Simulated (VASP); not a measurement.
Input of a VASP 6.6.1 run:

The input INCAR:

```
SYSTEM = Sb
PREC     = Accurate       ! precision mode
ENCUT    = 400            ! plane-wave cutoff, eV
EDIFF    = 1E-6           ! SCF threshold, eV
ISMEAR   = 0              ! smearing method
SIGMA    = 0.04           ! smearing width, eV
LREAL    = .False.        ! projectors in reciprocal space
LASPH    = .True.         ! aspherical terms in the spheres
NELM     = 120            ! most SCF steps
ALGO     = Normal         ! electronic algorithm
ISIF     = 2              ! what is computed and relaxed
LWAVE    = .False.        ! write WAVECAR
LCHARG   = .False.        ! write CHGCAR
LDIPOL   = .True.       
IDIPOL   = 3            
DIPOL    = 0.5 0.5 0.318
GGA      = RE             ! functional
IVDW     = 12             ! dispersion correction
NBANDS   = 12             ! bands
GGA_COMPAT= .False.      
NELMDL   = -8
```

KPOINTS

```
regular mesh
0
Gamma
  12 12 1
  0 0 0
```

The input POSCAR:

```
Sb
1.0
    4.0439145151      0.0000000000      0.0000000000
   -2.0219572575      3.5021327008      0.0000000000
    0.0000000000      0.0000000000     26.6000000000
Sb
2
Direct
    0.3333333333      0.6666666667      0.2866091655
    0.6666666667      0.3333333333      0.3490031188
```

Potentials or basis: VASP PAW PBE potentials, release 64 (Sb).

The run is started by

```console
$ cat potpaw_PBE.64/Sb/POTCAR > POTCAR
$ mpirun -np 1 vasp_std > vasp.out
```

What does it give for the largest force?

0.149 eV/Å.

Estimate the dispersion energy per atom.

-0.465 eV.

What does it give for the band gap on the k mesh?

1.16 eV (least direct gap 1.72 eV).

Forces in eV/Å, atoms in the order of the input:
```
Sb   0.000  0.000 -0.149
Sb   0.000  0.000  0.149
```

Caveat: the PAW data sets were made with another functional, which shifts forces and pressure a little; spin-orbit coupling is left out, which moves the levels of the heavy elements.

Run time: the revPBE+D3(BJ) single point behind this (2 atoms in its input) took 2.2 min of wall time on one MPI rank of Intel Xeon 8481C. The host was shared with other jobs, which can slow a run.
